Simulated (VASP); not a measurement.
# ZrO2 (Fm-3m) in VASP: further runs

Runs on ZrO2. Level: PBE. Tasks: single point.

Program: VASP 6.6.1. These are calculated values, not measurements. Logs are shortened: lines on timing, memory, paths and dates and some standing lists are left out, and cuts for length are marked.

**1. The cell of the first run**

Symmetry: Fm-3m, No. 225, cubic system. Conventional cell: a = 5.090 Å, b = 5.090 Å, c = 5.090 Å, α = 90.00°, β = 90.00°, γ = 90.00°. Zr (site symmetry m-3m) has 8 O at 2.20 Å within 2.9 Å. O (site symmetry -43m) has 4 Zr at 2.20 Å and 6 O at 2.55 Å within 2.9 Å.

**2. Single point, PBE**

The input, INCAR:

```
  PREC = Accurate
  ENCUT = 600
  EDIFF = 1E-6
  ISMEAR = 0
  SIGMA = 0.022
  LREAL = F
  LASPH = T
  NELM = 120
  ALGO = Normal
  ISIF = 2
  LWAVE = F
  LCHARG = F
  GGA = PE
  NBANDS = 19
  GGA_COMPAT = F
```

The input, KPOINTS:

```
Automatic mesh
0
Gamma
  9 9 9
```

The input, POSCAR:

```
ZrO2
1.0
    0.0000000000      2.5450727058      2.5450727058
    2.5450727058      0.0000000000      2.5450727058
    2.5450727058      2.5450727058      0.0000000000
Zr O
1 2
Direct
    0.0000000000      0.0000000000      0.0000000000
    0.7500000000      0.7500000000      0.7500000000
    0.2500000000      0.2500000000      0.2500000000
```

Potentials or basis: VASP PAW PBE potentials, release 64 (Zr_sv, O).

Run with:

```bash
> cat potpaw_PBE.64/Zr_sv/POTCAR potpaw_PBE.64/O/POTCAR > POTCAR
> mpirun -np 1 vasp_std > vasp.out
```

OUTCAR:

```text
PREC = Accurate
   ENCUT = 600
   EDIFF = 1E-6
   ISMEAR = 0
   LREAL = F
   LASPH = T
   NELM = 120
   ISIF = 2
   GGA = PE

 ion  position               nearest neighbor table
   1  0.000  0.000  0.000-   2 2.20   2 2.20   2 2.20   2 2.20   3 2.20   3 2.20   3 2.20   3 2.20

   2  0.750  0.750  0.750-   1 2.20   1 2.20   1 2.20   1 2.20
   3  0.250  0.250  0.250-   1 2.20   1 2.20   1 2.20   1 2.20

  LATTYP: Found a face centered cubic cell.
 ALAT       =     5.0901454116

  Lattice vectors:

 A1 = (   0.0000000000,   2.5450727058,   2.5450727058)
 A2 = (   2.5450727058,   0.0000000000,   2.5450727058)
 A3 = (   2.5450727058,   2.5450727058,   0.0000000000)

Analysis of symmetry for initial positions (statically):
=====================================================================
 Subroutine PRICEL returns:
 Original cell was already a primitive cell.

 Routine SETGRP: Setting up the symmetry group for a
 face centered cubic supercell.

 Subroutine GETGRP returns: Found 48 space group operations
 (whereof 48 operations were pure point group operations)
 out of a pool of 48 trial point group operations.

The static configuration has the point symmetry O_h .

Analysis of symmetry for dynamics (positions and initial velocities):
=====================================================================
 Subroutine PRICEL returns:
 Original cell was already a primitive cell.

 Routine SETGRP: Setting up the symmetry group for a
 face centered cubic supercell.

 Subroutine GETGRP returns: Found 48 space group operations
 (whereof 48 operations were pure point group operations)
 out of a pool of 48 trial point group operations.

The dynamic configuration has the point symmetry O_h .

 Subroutine INISYM returns: Found 48 space group operations
 (whereof 48 operations are pure point group operations),
 and found     1 'primitive' translations

----------------------------------------------------------------------------------------

                                     Primitive cell

  volume of cell :      32.9709

  direct lattice vectors                    reciprocal lattice vectors
     0.000000000  2.545072706  2.545072706    -0.196458042  0.196458042  0.196458042
     2.545072706  0.000000000  2.545072706     0.196458042 -0.196458042  0.196458042
     2.545072706  2.545072706  0.000000000     0.196458042  0.196458042 -0.196458042

  length of vectors
[... 83 lines left out ...]
   NELM   =    120;   NELMIN=  2; NELMDL= -5     # of ELM steps
   EDIFF  = 0.1E-05   stopping-criterion for ELM
   LREAL  =      F    real-space projection
   EDIFFG = 0.1E-04   stopping-criterion for IOM
   NSW    =      0    number of steps for IOM
   IBRION =     -1    ionic relax: 0-MD 1-quasi-New 2-CG
   NFREE  =      0    steps in history (QN), initial steepest desc. (CG)
   ISIF   =      2    stress and relaxation
   ISYM   =      2    0-nonsym 1-usesym 2-fastsym
   POTIM  = 0.5000    time-step for ionic-motion
   TEBEG  =    0.0;   TEEND  =   0.0 temperature during run
   PSTRESS=    0.0 pullay stress
   NELECT =      24.0000    total number of electrons
   NUPDOWN=      -1.0000    fix difference up-down
   EMIN   =  10.00;   EMAX   =-10.00  energy-range for DOS
   EFERMI =   0.00;   METHOD = LEGACY
   ISMEAR =     0;   SIGMA  =   0.02  broadening in eV -4-tet -1-fermi 0-gaus
   EFERMI_NEDOS =   21; number of points for ismear=-14 and -15
   IALGO  =     38    algorithm
   IMIX   =      4    mixing-type and parameters
     AMIX     =   0.40;   BMIX     =  1.00
     AMIX_MAG =   1.60;   BMIX_MAG =  1.00
  volume/ion in A,a.u.               =      10.99        74.17
  Fermi-wavevector in a.u.,A,eV,Ry     =   1.472657  2.782919 29.507224  2.168720
  Thomas-Fermi vector in A             =   2.587645
   LORBIT       =      0    0 simple, 1 ext, 2 COOP (PROOUT), +10 PAW based schemes
   GGA     = PE    functional components
   LHFCALC =     F    Hartree Fock is set to
   AEXX    =    0.0000 exact exchange contribution
   IVDW    =     0    specifies the selected vdW correction
   LEPSILON=     F    determine dielectric tensor
   LRPA    =     F    only Hartree local field effects (RPA)
 non-spin polarized calculation
 Gauss-broadening in eV      SIGMA  =   0.02
  energy-cutoff  :      600.00
  volume of cell :       32.97
 maximum number of plane-waves:      1114
 NGX is ok and might be reduce to    30
   NGX = 15   NGY = 15   NGZ = 15

 number of electron      23.9999995 magnetization

 Free energy of the ion-electron system (eV)
  ---------------------------------------------------
  ext. energy  EPLUGINS =         0.00000000
  ---------------------------------------------------
  free energy    TOTEN  =       -28.56593864 eV

  energy without entropy =      -28.56593864  energy(sigma->0) =      -28.56593864

 E-fermi :   7.2918     XC(G=0): -11.7820

 val. band max:        7.1703462653   @ k =  -0.4444   0.4444   0.0000
 cond. band min:      10.5744280459   @ k =   0.0000   0.0000   0.0000
 fundamental gap:      3.4040817806
 Fermi energy:         7.2917891983

 k-point     1 :       0.0000    0.0000    0.0000
  band No.  band energies     occupation
      1     -40.8675      2.00000
      2     -18.6878      2.00000
      3     -18.6878      2.00000
      4     -18.6878      2.00000
      5     -10.9747      2.00000
      6      -8.4183      2.00000
[... 505 lines left out ...]
      6      -8.9299      2.00000
[... 11 lines left out ...]
     18      19.4081      0.00000
     19      22.1641      0.00000

 [... further k-points ...]

------------------------ aborting loop because EDIFF is reached ----------------------------------------

  FORCE on cell =-STRESS in cart. coord.  units (eV):
  Direction    XX          YY          ZZ          XY          YZ          ZX
  --------------------------------------------------------------------------------------
  -------------------------------------------------------------------------------------
  Total        0.7762534      0.7762534      0.7762534      0.0000000      0.0000000      0.0000000
  in kB       37.7210292     37.7210292     37.7210292      0.0000000      0.0000000      0.0000000
  external PRESSURE =      37.7210292 kB  Pullay stress =       0.0000000 kB

 VOLUME and BASIS-vectors are now :
 -----------------------------------------------------------------------------
  energy-cutoff  :      600.00
  volume of cell :       32.97
      direct lattice vectors                 reciprocal lattice vectors
     0.000000000  2.545072706  2.545072706    -0.196458042  0.196458042  0.196458042
     2.545072706  0.000000000  2.545072706     0.196458042 -0.196458042  0.196458042
     2.545072706  2.545072706  0.000000000     0.196458042  0.196458042 -0.196458042

 POSITION                                       TOTAL-FORCE (eV/Angst)
 -----------------------------------------------------------------------------------
      0.00000      0.00000      0.00000         0.000000      0.000000      0.000000
      3.81761      3.81761      3.81761        -0.000000     -0.000000     -0.000000
      1.27254      1.27254      1.27254        -0.000000      0.000000      0.000000
 -----------------------------------------------------------------------------------
    total drift:                                0.000000     -0.000000      0.000000

  FREE ENERGIE OF THE ION-ELECTRON SYSTEM (eV)
  ---------------------------------------------------
  free  energy   TOTEN  =       -28.5659386407 eV

  energy  without entropy=      -28.5659386407  energy(sigma->0) =      -28.56593864
```

OSZICAR:

```text
N       E                     dE             d eps       ncg     rms          rms(c)
DAV:   1     0.200870296589E+03    0.20087E+03   -0.15437E+04  1330   0.144E+03
DAV:   2    -0.246462825903E+02   -0.22552E+03   -0.21924E+03  1638   0.363E+02
DAV:   3    -0.345692317040E+02   -0.99229E+01   -0.98635E+01  1826   0.734E+01
DAV:   4    -0.349013962591E+02   -0.33216E+00   -0.33136E+00  1854   0.100E+01
DAV:   5    -0.349054856519E+02   -0.40894E-02   -0.40883E-02  1596   0.120E+00    0.242E+01
DAV:   6    -0.286616927669E+02    0.62438E+01   -0.23199E+01  1403   0.396E+01    0.837E+00
DAV:   7    -0.285971243012E+02    0.64568E-01   -0.97797E-01  1577   0.776E+00    0.678E+00
DAV:   8    -0.285851326522E+02    0.11992E-01   -0.37108E-01  1459   0.569E+00    0.299E+00
DAV:   9    -0.285648387688E+02    0.20294E-01   -0.58197E-02  1458   0.218E+00    0.340E-01
DAV:  10    -0.285661620024E+02   -0.13232E-02   -0.66216E-03  1543   0.765E-01    0.373E-01
DAV:  11    -0.285659111958E+02    0.25081E-03   -0.90780E-04  1438   0.306E-01    0.497E-02
DAV:  12    -0.285659491934E+02   -0.37998E-04   -0.92280E-05  1526   0.746E-02    0.625E-02
DAV:  13    -0.285659378525E+02    0.11341E-04   -0.41412E-05  1568   0.522E-02    0.746E-03
DAV:  14    -0.285659390285E+02   -0.11759E-05   -0.44562E-06  1510   0.215E-02    0.126E-02
DAV:  15    -0.285659386407E+02    0.38776E-06   -0.10394E-06  1133   0.946E-03
   1 F= -.28565939E+02 E0= -.28565939E+02  d E =-.119271E-16
```

stdout:

```text
POSCAR found type information on POSCAR ZrO
 POSCAR found :  2 types and       3 ions
 scaLAPACK will be used
 LDA part: xc-table for (Slater+PW92), standard interpolation
 POSCAR, INCAR and KPOINTS ok, starting setup
 FFT: planning ... GRIDC
 FFT: planning ... GRID_SOFT
 FFT: planning ... GRID
 WAVECAR not read
 entering main loop
```

Wall time 34 s (1 thread of Intel Xeon 8259CL, shared host); peak memory 0.18 GiB.

What came out:

| Item | Value |
| --- | --- |
| Free energy | -28.5659 eV |
| Pressure | 3.8 GPa |
| Band gap on the k mesh | 3.40 eV (least direct gap 3.88 eV) |

Levels at points of the mesh, in eV from the valence-band top:
```csv
k point,band 9,band 10,band 11,band 12,band 13,band 14,band 15,band 16
"(0.00, 0.00, 0.00)",-5.18,-0.48,-0.48,-0.48,3.40,3.40,6.63,9.42
```

Caveat: the cell stands under pressure; an odd mesh through Γ misses points on the zone boundary, where band edges can lie.

**3. Single point, PBE**

Edit INCAR of step 2 so:

```diff
@@ -4,3 +4,3 @@
   ISMEAR = 0
-  SIGMA = 0.022
+  SIGMA = 0.023
   LREAL = F
```

The input, KPOINTS:

```
regular mesh
0
Gamma
  9 9 9
```

POSCAR is that of step 2.

Potentials or basis: VASP PAW PBE potentials, release 64 (Zr_sv, O).

Run with:

```bash
> cat potpaw_PBE.64/Zr_sv/POTCAR potpaw_PBE.64/O/POTCAR > POTCAR
> mpirun -np 1 vasp_std > vasp.out
```

OUTCAR:

```text
PREC = Accurate
   ENCUT = 600
   EDIFF = 1E-6
   ISMEAR = 0
   LREAL = F
   LASPH = T
   NELM = 120
   ISIF = 2
   GGA = PE

 ion  position               nearest neighbor table
   1  0.000  0.000  0.000-   2 2.20   2 2.20   2 2.20   2 2.20   3 2.20   3 2.20   3 2.20   3 2.20

   2  0.750  0.750  0.750-   1 2.20   1 2.20   1 2.20   1 2.20
   3  0.250  0.250  0.250-   1 2.20   1 2.20   1 2.20   1 2.20

  LATTYP: Found a face centered cubic cell.
 ALAT       =     5.0901454116
[... 722 lines left out ...]

  FORCE on cell =-STRESS in cart. coord.  units (eV):
  Direction    XX          YY          ZZ          XY          YZ          ZX
  --------------------------------------------------------------------------------------
  -------------------------------------------------------------------------------------
  Total        0.7762534      0.7762534      0.7762534     -0.0000000     -0.0000000      0.0000000
  in kB       37.7210294     37.7210294     37.7210294     -0.0000000     -0.0000000      0.0000000
  external PRESSURE =      37.7210294 kB  Pullay stress =       0.0000000 kB

 VOLUME and BASIS-vectors are now :
 -----------------------------------------------------------------------------
  energy-cutoff  :      600.00
  volume of cell :       32.97
      direct lattice vectors                 reciprocal lattice vectors
     0.000000000  2.545072706  2.545072706    -0.196458042  0.196458042  0.196458042
     2.545072706  0.000000000  2.545072706     0.196458042 -0.196458042  0.196458042
     2.545072706  2.545072706  0.000000000     0.196458042  0.196458042 -0.196458042

 POSITION                                       TOTAL-FORCE (eV/Angst)
 -----------------------------------------------------------------------------------
      0.00000      0.00000      0.00000         0.000000     -0.000000     -0.000000
      3.81761      3.81761      3.81761         0.000000      0.000000      0.000000
      1.27254      1.27254      1.27254        -0.000000     -0.000000      0.000000
 -----------------------------------------------------------------------------------
    total drift:                                0.000000     -0.000000      0.000000

  FREE ENERGIE OF THE ION-ELECTRON SYSTEM (eV)
  ---------------------------------------------------
  free  energy   TOTEN  =       -28.5659386407 eV

  energy  without entropy=      -28.5659386407  energy(sigma->0) =      -28.56593864
```

OSZICAR:

```text
N       E                     dE             d eps       ncg     rms          rms(c)
DAV:   1     0.200870281791E+03    0.20087E+03   -0.15437E+04  1330   0.144E+03
DAV:   2    -0.246462825903E+02   -0.22552E+03   -0.21924E+03  1638   0.363E+02
DAV:   3    -0.345692317040E+02   -0.99229E+01   -0.98635E+01  1826   0.734E+01
DAV:   4    -0.349013962591E+02   -0.33216E+00   -0.33136E+00  1854   0.100E+01
DAV:   5    -0.349054856519E+02   -0.40894E-02   -0.40883E-02  1596   0.120E+00    0.242E+01
DAV:   6    -0.286616927667E+02    0.62438E+01   -0.23199E+01  1403   0.396E+01    0.837E+00
DAV:   7    -0.285971243012E+02    0.64568E-01   -0.97797E-01  1577   0.776E+00    0.678E+00
DAV:   8    -0.285851326523E+02    0.11992E-01   -0.37108E-01  1459   0.569E+00    0.299E+00
DAV:   9    -0.285648387688E+02    0.20294E-01   -0.58197E-02  1458   0.218E+00    0.340E-01
DAV:  10    -0.285661620025E+02   -0.13232E-02   -0.66216E-03  1543   0.765E-01    0.373E-01
DAV:  11    -0.285659111958E+02    0.25081E-03   -0.90780E-04  1438   0.306E-01    0.497E-02
DAV:  12    -0.285659491935E+02   -0.37998E-04   -0.92280E-05  1526   0.746E-02    0.625E-02
DAV:  13    -0.285659378525E+02    0.11341E-04   -0.41412E-05  1568   0.522E-02    0.746E-03
DAV:  14    -0.285659390285E+02   -0.11760E-05   -0.44562E-06  1510   0.215E-02    0.126E-02
DAV:  15    -0.285659386407E+02    0.38776E-06   -0.10394E-06  1133   0.946E-03
   1 F= -.28565939E+02 E0= -.28565939E+02  d E =-.166566E-15
```

stdout:

```text
POSCAR found type information on POSCAR ZrO
 POSCAR found :  2 types and       3 ions
 scaLAPACK will be used
 LDA part: xc-table for (Slater+PW92), standard interpolation
 POSCAR, INCAR and KPOINTS ok, starting setup
 FFT: planning ... GRIDC
 FFT: planning ... GRID_SOFT
 FFT: planning ... GRID
 WAVECAR not read
 entering main loop
```

Run time: 34 s. Hardware: 1 thread of Intel Xeon 8259CL, shared host; peak memory 0.18 GiB.

What came out:

* Free energy: -28.5659 eV
* Pressure: 3.8 GPa
* Band gap on the k mesh: 3.40 eV (least direct gap 3.88 eV)

Caveat: the cell stands under pressure; an odd mesh through Γ misses points on the zone boundary, where band edges can lie.

**4. Single point, PBE**

The input, INCAR:

```
SYSTEM = ZrO2
  PREC = Accurate
  ENCUT = 600
  EDIFF = 1E-6
  ISMEAR = 0
  SIGMA = 0.024
  LREAL = .FALSE.
  LASPH = .TRUE.
  NELM = 120
  ALGO = Normal
  ISIF = 2
  LWAVE = .FALSE.
  LCHARG = .FALSE.
  GGA = PE
  NBANDS = 19
  GGA_COMPAT = .FALSE.
```

The input, KPOINTS:

```
Automatic mesh
0
G
  9 9 9
  0 0 0
```

POSCAR is that of step 3.

Potentials or basis: VASP PAW PBE potentials, release 64 (Zr_sv, O).

Run with:

```bash
> cat potpaw_PBE.64/Zr_sv/POTCAR potpaw_PBE.64/O/POTCAR > POTCAR
> mpirun -np 1 vasp_std > vasp.out
```

OUTCAR:

```text
SYSTEM = ZrO2
   PREC = Accurate
   ENCUT = 600
   EDIFF = 1E-6
   ISMEAR = 0
   LREAL = .FALSE.
   LASPH = .TRUE.
   NELM = 120
   ISIF = 2
   GGA = PE

 ion  position               nearest neighbor table
   1  0.000  0.000  0.000-   2 2.20   2 2.20   2 2.20   2 2.20   3 2.20   3 2.20   3 2.20   3 2.20

   2  0.750  0.750  0.750-   1 2.20   1 2.20   1 2.20   1 2.20
   3  0.250  0.250  0.250-   1 2.20   1 2.20   1 2.20   1 2.20

  LATTYP: Found a face centered cubic cell.
 ALAT       =     5.0901454116

[... 721 lines left out ...]

  FORCE on cell =-STRESS in cart. coord.  units (eV):
  Direction    XX          YY          ZZ          XY          YZ          ZX
  --------------------------------------------------------------------------------------
  -------------------------------------------------------------------------------------
  Total        0.7762534      0.7762534      0.7762534     -0.0000000      0.0000000      0.0000000
  in kB       37.7210293     37.7210293     37.7210293     -0.0000000      0.0000000      0.0000000
  external PRESSURE =      37.7210293 kB  Pullay stress =       0.0000000 kB

 VOLUME and BASIS-vectors are now :
 -----------------------------------------------------------------------------
  energy-cutoff  :      600.00
  volume of cell :       32.97
      direct lattice vectors                 reciprocal lattice vectors
     0.000000000  2.545072706  2.545072706    -0.196458042  0.196458042  0.196458042
     2.545072706  0.000000000  2.545072706     0.196458042 -0.196458042  0.196458042
     2.545072706  2.545072706  0.000000000     0.196458042  0.196458042 -0.196458042

 POSITION                                       TOTAL-FORCE (eV/Angst)
 -----------------------------------------------------------------------------------
      0.00000      0.00000      0.00000         0.000000      0.000000      0.000000
      3.81761      3.81761      3.81761        -0.000000     -0.000000     -0.000000
      1.27254      1.27254      1.27254         0.000000      0.000000      0.000000
 -----------------------------------------------------------------------------------
    total drift:                                0.000000     -0.000000      0.000000

  FREE ENERGIE OF THE ION-ELECTRON SYSTEM (eV)
  ---------------------------------------------------
  free  energy   TOTEN  =       -28.5659386407 eV

  energy  without entropy=      -28.5659386407  energy(sigma->0) =      -28.56593864
```

stdout:

```text
POSCAR found type information on POSCAR ZrO
 POSCAR found :  2 types and       3 ions
 scaLAPACK will be used
 LDA part: xc-table for (Slater+PW92), standard interpolation
 POSCAR, INCAR and KPOINTS ok, starting setup
 FFT: planning ... GRIDC
 FFT: planning ... GRID_SOFT
 FFT: planning ... GRID
 WAVECAR not read
 entering main loop
```

Wall time 30 s (1 thread of Intel Xeon 8259CL, shared host); peak memory 0.18 GiB.

Results:

* Free energy: -28.5659 eV
* Pressure: 3.8 GPa
* Band gap on the k mesh: 3.40 eV (least direct gap 3.88 eV)

Levels at points of the mesh, in eV from the valence-band top:
```
           k point  band 9  band 10  band 11  band 12  band 13  band 14  band 15  band 16
(0.00, 0.00, 0.00)   -5.18    -0.48    -0.48    -0.48     3.40     3.40     6.63     9.42
```

Caveat: the cell stands under pressure; an odd mesh through Γ misses points on the zone boundary, where band edges can lie.

**5. The runs side by side**

| smearing | gap on the mesh (eV) | pressure (GPa) |
| --- | --- | --- |
| gaussian 0.022 eV | 3.40 | 3.8 |
| gaussian 0.023 eV | 3.40 | 3.8 |
| gaussian 0.024 eV | 3.40 | 3.8 |

Alike in all rows: task single point; level PBE; potentials or basis VASP PAW PBE potentials, release 64 (Zr_sv, O); no spin polarisation; cell as given; k mesh 9 × 9 × 9; cutoff (eV) 600.

Caveats: the cell stands under pressure; an odd mesh through Γ misses points on the zone boundary, where band edges can lie.

Absolute energies hang on the potentials; compare differences alone.
